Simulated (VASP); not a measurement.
# Ti3Al (Fm-3m) in VASP: single point with r2SCAN

Aim: the single point of Ti3Al with r2SCAN.

Program: VASP 6.6.1. These are calculated values, not measurements. Logs are shortened: lines on timing, memory, paths and dates and some standing lists are left out, and cuts for length are marked.

## Step 1: The cell of the first run

The structure is cubic, space group Fm-3m (No. 225). Conventional cell: a = 6.461 Å, b = 6.461 Å, c = 6.461 Å, α = 90.00°, β = 90.00°, γ = 90.00°. Ti (site symmetry -43m) has 10 Ti at 2.80 to 3.23 Å and 4 Al at 2.80 Å within 3.7 Å. Ti (site symmetry m-3m) has 8 Ti at 2.80 Å and 6 Al at 3.23 Å within 3.7 Å. Al (site symmetry m-3m) has 14 Ti at 2.80 to 3.23 Å within 3.7 Å.

## Step 2: Single point, r2SCAN, collinear spin

File POSCAR:

```
Ti3Al
1.0
    0.0000000000      3.2303620199      3.2303620199
    3.2303620199      0.0000000000      3.2303620199
    3.2303620199      3.2303620199      0.0000000000
Ti Al
3 1
Direct
    0.7500000000      0.7500000000      0.7500000000
    0.2500000000      0.2500000000      0.2500000000
    0.0000000000      0.0000000000      0.0000000000
    0.5000000000      0.5000000000      0.5000000000
```

File INCAR.step1:

```
SYSTEM = Ti3Al
  ALGO = Normal
  EDIFF = 1E-4
  ENCUT = 520
  GGA = PE
  ISMEAR = 0
  ISPIN = 2
  LASPH = .TRUE.
  LCHARG = .FALSE.
  LMAXMIX = 4
  LREAL = .FALSE.
  LWAVE = .TRUE.
  MAGMOM = 0.33 0.33 1.5 0
  NBANDS = 32
  NELM = 150
  PREC = Accurate
  SIGMA = 0.1
```

File INCAR.step2:

```
SYSTEM = Ti3Al
  ALGO = Normal
  EDIFF = 1E-6
  ENCUT = 520
  ISIF = 2
  ISMEAR = 0
  ISPIN = 2
  ISTART = 1
  LASPH = .TRUE.
  LCHARG = .FALSE.
  LMAXMIX = 4
  LMIXTAU = .TRUE.
  LORBIT = 11
  LREAL = .FALSE.
  LWAVE = .FALSE.
  MAGMOM = 0.33 0.33 1.5 0
  METAGGA = R2SCAN
  NBANDS = 32
  NELM = 150
  PREC = Accurate
  SIGMA = 0.1
```

File KPOINTS:

```
k-points
0
G
  12 12 12
  0 0 0
```

Potentials or basis: VASP PAW PBE potentials, release 64 (Ti_sv, Al).

Started as:

```sh
cat potpaw_PBE.64/Ti_sv/POTCAR potpaw_PBE.64/Al/POTCAR > POTCAR
cp INCAR.step1 INCAR
mpirun -np 1 vasp_std > vasp.out
cp INCAR.step2 INCAR
mpirun -np 1 vasp_std > vasp.out
```

OUTCAR:

```text
SYSTEM = Ti3Al
   EDIFF = 1E-6
   ENCUT = 520
   ISIF = 2
   ISMEAR = 0
   ISPIN = 2
   ISTART = 1
   LASPH = .TRUE.
   LORBIT = 11
   LREAL = .FALSE.
   METAGGA = R2SCAN
   NELM = 150
   PREC = Accurate

 ion  position               nearest neighbor table
   1  0.750  0.750  0.750-   3 2.80   4 2.80   4 2.80   4 2.80   4 2.80   3 2.80   3 2.80   3 2.80

   2  0.250  0.250  0.250-   3 2.80   4 2.80   3 2.80   3 2.80   3 2.80   4 2.80   4 2.80   4 2.80

   3  0.000  0.000  0.000-   1 2.80   2 2.80   1 2.80   1 2.80   1 2.80   2 2.80   2 2.80   2 2.80

   4  0.500  0.500  0.500-   1 2.80   2 2.80   2 2.80   2 2.80   2 2.80   1 2.80   1 2.80   1 2.80

  LATTYP: Found a face centered cubic cell.
 ALAT       =     6.4607240398

  Lattice vectors:

 A1 = (   0.0000000000,   3.2303620199,   3.2303620199)
 A2 = (   3.2303620199,   0.0000000000,   3.2303620199)
 A3 = (   3.2303620199,   3.2303620199,   0.0000000000)

Analysis of symmetry for initial positions (statically):
=====================================================================
 Subroutine PRICEL returns:
 Original cell was already a primitive cell.

 Routine SETGRP: Setting up the symmetry group for a
 face centered cubic supercell.

 Subroutine GETGRP returns: Found 48 space group operations
 (whereof 48 operations were pure point group operations)
 out of a pool of 48 trial point group operations.

The static configuration has the point symmetry O_h .

Analysis of symmetry for dynamics (positions and initial velocities):
=====================================================================
 Subroutine PRICEL returns:
 Original cell was already a primitive cell.

 Routine SETGRP: Setting up the symmetry group for a
 face centered cubic supercell.

 Subroutine GETGRP returns: Found 48 space group operations
 (whereof 48 operations were pure point group operations)
 out of a pool of 48 trial point group operations.

The dynamic configuration has the point symmetry O_h .

Analysis of structural, dynamic, and magnetic symmetry:
=====================================================================
 Subroutine PRICEL returns:
 Original cell was already a primitive cell.

 Routine SETGRP: Setting up the symmetry group for a
 face centered cubic supercell.

 Subroutine GETGRP returns: Found 48 space group operations
 (whereof 48 operations were pure point group operations)
 out of a pool of 48 trial point group operations.

The overall configuration has the point symmetry O_h .

 Subroutine INISYM returns: Found 48 space group operations
 (whereof 48 operations are pure point group operations),
 and found     1 'primitive' translations

----------------------------------------------------------------------------------------

                                     Primitive cell

  volume of cell :      67.4192

  direct lattice vectors                    reciprocal lattice vectors
     0.000000000  3.230362020  3.230362020    -0.154781414  0.154781414  0.154781414
     3.230362020  0.000000000  3.230362020     0.154781414 -0.154781414  0.154781414
     3.230362020  3.230362020  0.000000000     0.154781414  0.154781414 -0.154781414

  length of vectors
     4.568421780  4.568421780  4.568421780     0.268089272  0.268089272  0.268089272

  position of ions in fractional coordinates (direct lattice)
     0.750000000  0.750000000  0.750000000
     0.250000000  0.250000000  0.250000000
     0.000000000  0.000000000  0.000000000
     0.500000000  0.500000000  0.500000000

  ion indices of the primitive-cell ions
   primitive index   ion index
                 1           1
                 2           2
                 3           3
                 4           4

----------------------------------------------------------------------------------------

 KPOINTS: k-points

Automatic generation of k-mesh.
 Grid dimensions read from file:
 generate k-points for:   12   12   12

 Generating k-lattice:

  Cartesian coordinates                     Fractional coordinates (reciprocal lattice)
    -0.012898451  0.012898451  0.012898451     0.083333333  0.000000000  0.000000000
     0.012898451 -0.012898451  0.012898451     0.000000000  0.083333333  0.000000000
     0.012898451  0.012898451 -0.012898451     0.000000000  0.000000000  0.083333333

  Length of vectors
     0.022340773  0.022340773  0.022340773

  Shift w.r.t. Gamma in fractional coordinates (k-lattice)
     0.000000000  0.000000000  0.000000000

 Subroutine IBZKPT returns following result:
 ===========================================

 Found     72 irreducible k-points:

 Following reciprocal coordinates:
            Coordinates               Weight
  0.000000  0.000000  0.000000      1.000000
  0.083333  0.000000  0.000000      8.000000
  0.166667  0.000000  0.000000      8.000000
  0.250000  0.000000  0.000000      8.000000
  0.333333  0.000000  0.000000      8.000000
  0.416667  0.000000  0.000000      8.000000
[... 16 lines left out ...]
  0.500000  0.166667  0.000000     24.000000
 -0.416667  0.166667  0.000000     24.000000
 [... further k-points ...]
   k-points           NKPTS =     72   k-points in BZ     NKDIM =     72   number of bands    NBANDS=     32
   number of dos      NEDOS =    301   number of ions     NIONS =      4
   total plane-waves  NPLWV =  46656
   dimension x,y,z NGX =    36 NGY =   36 NGZ =   36
   dimension x,y,z NGXF=    72 NGYF=   72 NGZF=   72
   ions per type =               3   1
   NGX,Y,Z   is equivalent  to a cutoff of  13.10, 13.10, 13.10 a.u.
   NGXF,Y,Z  is equivalent  to a cutoff of  26.20, 26.20, 26.20 a.u.
 SYSTEM =  Ti3Al
   PREC   = accura    normal or accurate (medium, high low for compatibility)
   ISTART =      1    job   : 0-new  1-cont  2-samecut
   ICHARG =      0    charge: 1-file 2-atom 10-const
   ISPIN  =      2    spin polarized calculation?
   LNONCOLLINEAR =      F non collinear calculations
   LSORBIT =      F    spin-orbit coupling
   LASPH  =      T    aspherical Exc in radial PAW
   ENCUT  =  520.0 eV  38.22 Ry    6.18 a.u.   8.49  8.49  8.49*2*pi/ulx,y,z
   NELM   =    150;   NELMIN=  2; NELMDL=  0     # of ELM steps
   EDIFF  = 0.1E-05   stopping-criterion for ELM
   LREAL  =      F    real-space projection
   EDIFFG = 0.1E-04   stopping-criterion for IOM
   NSW    =      0    number of steps for IOM
   IBRION =     -1    ionic relax: 0-MD 1-quasi-New 2-CG
   NFREE  =      0    steps in history (QN), initial steepest desc. (CG)
   ISIF   =      2    stress and relaxation
   ISYM   =      2    0-nonsym 1-usesym 2-fastsym
   POTIM  = 0.5000    time-step for ionic-motion
   TEBEG  =    0.0;   TEEND  =   0.0 temperature during run
   PSTRESS=    0.0 pullay stress
   NELECT =      39.0000    total number of electrons
   NUPDOWN=      -1.0000    fix difference up-down
   EMIN   =  10.00;   EMAX   =-10.00  energy-range for DOS
   EFERMI =   0.00;   METHOD = LEGACY
   ISMEAR =     0;   SIGMA  =   0.10  broadening in eV -4-tet -1-fermi 0-gaus
   EFERMI_NEDOS =   21; number of points for ismear=-14 and -15
   IALGO  =     38    algorithm
   IMIX   =      4    mixing-type and parameters
     AMIX     =   0.40;   BMIX     =  1.00
     AMIX_MAG =   1.60;   BMIX_MAG =  1.00
  volume/ion in A,a.u.               =      16.85       113.74
  Fermi-wavevector in a.u.,A,eV,Ry     =   1.364065  2.577710 25.316010  1.860674
  Thomas-Fermi vector in A             =   2.490414
   LORBIT       =     11    0 simple, 1 ext, 2 COOP (PROOUT), +10 PAW based schemes
   METAGGA = R2SCAN    functional components
   LHFCALC =     F    Hartree Fock is set to
   AEXX    =    0.0000 exact exchange contribution
   IVDW    =     0    specifies the selected vdW correction
   LEPSILON=     F    determine dielectric tensor
   LRPA    =     F    only Hartree local field effects (RPA)
 spin polarized calculation
 Gauss-broadening in eV      SIGMA  =   0.10
  energy-cutoff  :      520.00
  volume of cell :       67.42
 maximum number of plane-waves:      1837
 NGX is ok and might be reduce to    36

 number of electron      39.0000008 magnetization       2.4510149

 Free energy of the ion-electron system (eV)
  ---------------------------------------------------
  ext. energy  EPLUGINS =         0.00000000
  ---------------------------------------------------
  free energy    TOTEN  =       -46.54621063 eV

  energy without entropy =      -46.52918490  energy(sigma->0) =      -46.53769777

 E-fermi :   8.1330     XC(G=0): -12.0933

 val. band max:        8.1326506548   @ k =  -0.1667   0.2500   0.0833
 cond. band min:       8.1356028495   @ k =  -0.4167   0.5000   0.0833
 fundamental gap:      0.0029521947
 Fermi energy:         8.1329661329

 spin component 1

 k-point     1 :       0.0000    0.0000    0.0000
  band No.  band energies     occupation
      1     -51.0928      1.00000
      2     -50.9656      1.00000
      3     -50.8958      1.00000
      4     -26.4170      1.00000
      5     -26.4170      1.00000
      6     -26.4170      1.00000
[... 23 lines left out ...]
     30      13.9066      0.00000
     31      13.9066      0.00000

 k-point     2 :       0.0833    0.0000    0.0000
  band No.  band energies     occupation
      1     -51.0900      1.00000
      2     -50.9663      1.00000
      3     -50.8980      1.00000
      4     -26.4255      1.00000
      5     -26.4230      1.00000
      6     -26.4229      1.00000
[... 23 lines left out ...]
     30      13.9549      0.00000
     31      13.9549      0.00000

 k-point     3 :       0.1667    0.0000    0.0000
  band No.  band energies     occupation
      1     -51.0819      1.00000
      2     -50.9681      1.00000
      3     -50.9044      1.00000
      4     -26.4401      1.00000
      5     -26.4375      1.00000
      6     -26.4374      1.00000
[... 703 lines left out ...]
     30      12.5307      0.00000
     31      12.7357      0.00000

 k-point    24 :      -0.4167    0.1667    0.0000
  band No.  band energies     occupation
      1     -51.0268      1.00000
      2     -50.9835      1.00000
      3     -50.9444      1.00000
      4     -26.4976      1.00000
      5     -26.4861      1.00000
      6     -26.4420      1.00000
[... 23 lines left out ...]
     30      12.5515      0.00000
     31      12.7999      0.00000

 [... further k-points ...]

 spin component 2

 k-point     1 :       0.0000    0.0000    0.0000
  band No.  band energies     occupation
      1     -50.7111      1.00000
      2     -50.6671      1.00000
      3     -49.4780      1.00000
      4     -25.9696      1.00000
      5     -25.9695      1.00000
      6     -25.9695      1.00000
[... 23 lines left out ...]
     30      14.3671      0.00000
     31      14.3671      0.00000

 k-point     2 :       0.0833    0.0000    0.0000
  band No.  band energies     occupation
      1     -50.7101      1.00000
      2     -50.6678      1.00000
      3     -49.4783      1.00000
      4     -25.9717      1.00000
      5     -25.9687      1.00000
      6     -25.9687      1.00000
[... 23 lines left out ...]
     30      14.4166      0.00000
     31      14.4166      0.00000

 k-point     3 :       0.1667    0.0000    0.0000
  band No.  band energies     occupation
      1     -50.7074      1.00000
      2     -50.6696      1.00000
      3     -49.4792      1.00000
      4     -25.9751      1.00000
      5     -25.9661      1.00000
      6     -25.9661      1.00000
[... 703 lines left out ...]
     30      13.0655      0.00000
     31      13.3064      0.00000

 k-point    24 :      -0.4167    0.1667    0.0000
  band No.  band energies     occupation
      1     -50.6879      1.00000
      2     -50.6850      1.00000
      3     -49.4835      1.00000
      4     -25.9941      1.00000
      5     -25.9698      1.00000
      6     -25.9473      1.00000
[... 23 lines left out ...]
     30      13.1281      0.00000
     31      13.2608      0.00000

 [... further k-points ...]

 [bands above 31 left out]

------------------------ aborting loop because EDIFF is reached ----------------------------------------

  FORCE on cell =-STRESS in cart. coord.  units (eV):
  Direction    XX          YY          ZZ          XY          YZ          ZX
  --------------------------------------------------------------------------------------
  -------------------------------------------------------------------------------------
  Total        0.1148723      0.1148723      0.1148723      0.0000000      0.0000000      0.0000000
  in kB        2.7298732      2.7298732      2.7298732      0.0000000      0.0000000      0.0000000
  external PRESSURE =       2.7298732 kB  Pullay stress =       0.0000000 kB

 VOLUME and BASIS-vectors are now :
 -----------------------------------------------------------------------------
  energy-cutoff  :      520.00
  volume of cell :       67.42
      direct lattice vectors                 reciprocal lattice vectors
     0.000000000  3.230362020  3.230362020    -0.154781414  0.154781414  0.154781414
     3.230362020  0.000000000  3.230362020     0.154781414 -0.154781414  0.154781414
     3.230362020  3.230362020  0.000000000     0.154781414  0.154781414 -0.154781414

 POSITION                                       TOTAL-FORCE (eV/Angst)
 -----------------------------------------------------------------------------------
      4.84554      4.84554      4.84554         0.000000      0.000000     -0.000000
      1.61518      1.61518      1.61518        -0.000000     -0.000000      0.000000
      0.00000      0.00000      0.00000        -0.000000     -0.000000      0.000000
      3.23036      3.23036      3.23036        -0.000000     -0.000000      0.000000
 -----------------------------------------------------------------------------------
    total drift:                                0.000000      0.000000      0.000000

  FREE ENERGIE OF THE ION-ELECTRON SYSTEM (eV)
  ---------------------------------------------------
  free  energy   TOTEN  =       -46.5462106268 eV

  energy  without entropy=      -46.5291849033  energy(sigma->0) =      -46.53769777

 total charge

# of ion       s       p       d       tot
------------------------------------------
    1        2.205   6.142   1.854  10.201
    2        2.205   6.142   1.854  10.201
    3        2.240   6.118   1.939  10.297
    4        0.406   0.436   0.000   0.842
--------------------------------------------------
tot          7.057  18.837   5.648  31.542

 magnetization (x)

# of ion       s       p       d       tot
------------------------------------------
    1        0.008   0.036   0.224   0.268
    2        0.008   0.036   0.224   0.268
    3        0.031   0.054   1.261   1.346
    4       -0.012  -0.028   0.000  -0.040
--------------------------------------------------
tot          0.036   0.097   1.709   1.843
```

It took 23 min on 1 thread of Intel Xeon 8259CL, shared host; peak memory 0.41 GiB.

What came out:

```
Free energy                                           : -46.5462 eV
Pressure                                              : 0.3 GPa
Net moment                                            : 2.45 μB per cell
Site moments                                          : Ti +0.27, +1.35 (each value once); Al -0.04 μB
Valence electrons inside the program's atomic spheres : Ti 10.20, 10.30 (each value once); Al 0.84
```

Caveat: the PAW data sets were made with another functional, which shifts forces and pressure a little.
